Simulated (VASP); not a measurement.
Set up this calculation in VASP 6.6.1, as the native input.

| Quantity | Value |
| --- | --- |
| Task | single point |
| Functional | PBE |
| Dispersion | D3(BJ) |
| Potentials or basis | VASP PAW PBE potentials, release 64 (Hf_pv, O) |
| Cutoff | 520 eV |
| k mesh | 12 × 12 × 1 |
| Occupations | gaussian, width 0.02 eV |
| Spin | no spin polarisation |
| Dipole correction | yes |
| Further INCAR settings | ALGO = Normal; EDIFF = 1e-06; NBANDS = 18; NELMDL = -8 |

The structure of HfO2 lies in POSCAR:

```
HfO2
1.0
    3.2427022892      0.0000000000      0.0000000000
   -1.6213511446      2.8082625594      0.0000000000
    0.0000000000      0.0000000000     32.0000000000
Hf O
1 2
Direct
    0.0000000000      0.0000000000      0.5000000000
    0.3333333333      0.6666666667      0.5304119444
    0.6666666667      0.3333333333      0.4695880556
```

One way to write it, as run:

INCAR

```
SYSTEM = HfO2
PREC = Accurate
ENCUT = 520
EDIFF = 1E-6
ISMEAR = 0
SIGMA = 0.02
LREAL = .False.
LASPH = .True.
NELM = 120
ALGO = Normal
ISIF = 2
LWAVE = .False.
LCHARG = .False.
LDIPOL = .True.
IDIPOL = 3
DIPOL = 0.5 0.5 0.500
GGA = PE
IVDW = 12
NBANDS = 18
GGA_COMPAT = .False.
NELMDL = -8
```

KPOINTS

```
Automatic mesh
0
Gamma
  12 12 1
  0 0 0
```

Potentials or basis: VASP PAW PBE potentials, release 64 (Hf_pv, O).

The run is started by

```bash
$ cat potpaw_PBE.64/Hf_pv/POTCAR potpaw_PBE.64/O/POTCAR > POTCAR
$ mpirun -np 1 vasp_std > vasp.out
```

Results of the run:

```json
{"Largest force": "0.200 eV/Å", "Band gap on the k mesh": "4.84 eV (least direct gap 5.08 eV)", "Dispersion energy per atom": "-0.107 eV"}
```

Caveat: spin-orbit coupling is left out, which moves the levels of the heavy elements.

Run time: 4.2 min on 1 thread of Intel(R) Xeon(R) Processor (Emerald Rapids), on a shared host, peak memory 0.41 GiB.
